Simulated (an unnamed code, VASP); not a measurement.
Si3BTe2 in VASP and in the unnamed code

INCAR

```
SYSTEM = Si3BTe2
ALGO = Normal
EDIFF = 1E-7
EDIFFG = -0.01
ENCUT = 600
GGA = PE
IBRION = 2
ISIF = 3
ISMEAR = 0
LASPH = .TRUE.
LCHARG = .FALSE.
LREAL = .FALSE.
LWAVE = .FALSE.
NELM = 100
NSW = 100
PREC = Accurate
SIGMA = 0.1
```

File KPOINTS:

```
k-points
0
G
  12 12 4
  0 0 0
```

POSCAR

```
Si3BTe2
1.0
    3.3527494222      0.0000000000      0.0000000000
    0.0000000000      3.3527494222      0.0000000000
    0.0000000000      0.0000000000     10.2573705962
Si B Te
3 1 2
Direct
    0.0000000000      0.0000000000      0.0000000000
    0.5000000000      0.0000000000      0.8337588491
    0.0000000000      0.5000000000      0.1662411509
    0.5000000000      0.5000000000      0.0000000000
    0.5000000000      0.0000000000      0.3292680199
    0.0000000000      0.5000000000      0.6707319801
```

Input for the unnamed code:

```yaml
crystal:
  lattice:
    - [3.3527494222, 0.0, 0.0]
    - [0.0, 3.3527494222, 0.0]
    - [0.0, 0.0, 10.2573705962]
  atoms:
    - { symbol: Si, position: [0.0, 0.0, 0.0] }
    - { symbol: Si, position: [0.5, 0.0, 0.8337588491] }
    - { symbol: Si, position: [0.0, 0.5, 0.1662411509] }
    - { symbol: B, position: [0.5, 0.5, 0.0] }
    - { symbol: Te, position: [0.5, 0.0, 0.3292680199] }
    - { symbol: Te, position: [0.0, 0.5, 0.6707319801] }
basis:
  ecutwfc: 420
kpoints:
  mp_grid: { grid: [12, 12, 4] }
hamiltonian:
  xc: pbe
scf:
  occupations: { method: gaussian, width: 0.1 }
output:
  forces: true
  stress: true
  eigenvalues: true
  write_density: true
  write_potential: true
  elf: true
  volumetric_format: npy
relax:
  adjacent_minimum: "off"
  f_tol: 0.01
  max_steps: 80
  cell: { stress_tol: 0.05 }
```

Change from the starting cell: species swapped into the Mn3CoAs2 type (P-4m2, No. 115).

Alike in both runs: task relaxation of cell and atoms; functional PBE; k mesh 12 × 12 × 4; occupations gaussian, width 0.1 eV; no spin polarisation.

|  | VASP | unnamed code |
| --- | --- | --- |
| version | VASP 6.6.1 | unnamed code |
| potentials or method | VASP PAW PBE potentials, release 64 (Si, B, Te) | scalar-relativistic, plane waves, PAW |
| plane-wave cutoff (eV) | 600 | 420 |
| valence electrons in the cell | 27 | 47 |

|  | VASP | unnamed code | unnamed code less VASP |
| --- | --- | --- | --- |
| gap on the k mesh at the Fermi level, each at its own relaxed structure (eV) | none | none | - |
| relaxed volume (Å³/atom) | 19.42 | 19.45 | +0.035 |
| relaxed length of the cell vector where the two differ most in proportion (Å) | 10.393 | 10.405 | +0.0114 |

A gap of «none» marks a metal or a gap that the smearing closes. VASP's potentials hold 27 valence electrons a cell and the unnamed code's 47, so a difference there can come from the potentials and not from the codes.

Spin-orbit coupling is off throughout.

How long it took:

- unnamed code: 95 s of wall time on 1 thread of an Intel Xeon 6975P-C (Granite Rapids), started by `dft run input.yaml --threads 1 --pin off --max-ram 2560MiB --backend cpu --events-out ev --progress --plain --runs-dir out`.

Each run was timed once on a shared host, so it is rough. The unnamed code's time covers its whole relaxation, of 6 steps. The unnamed code was a development build. These times show the scale of the cost.
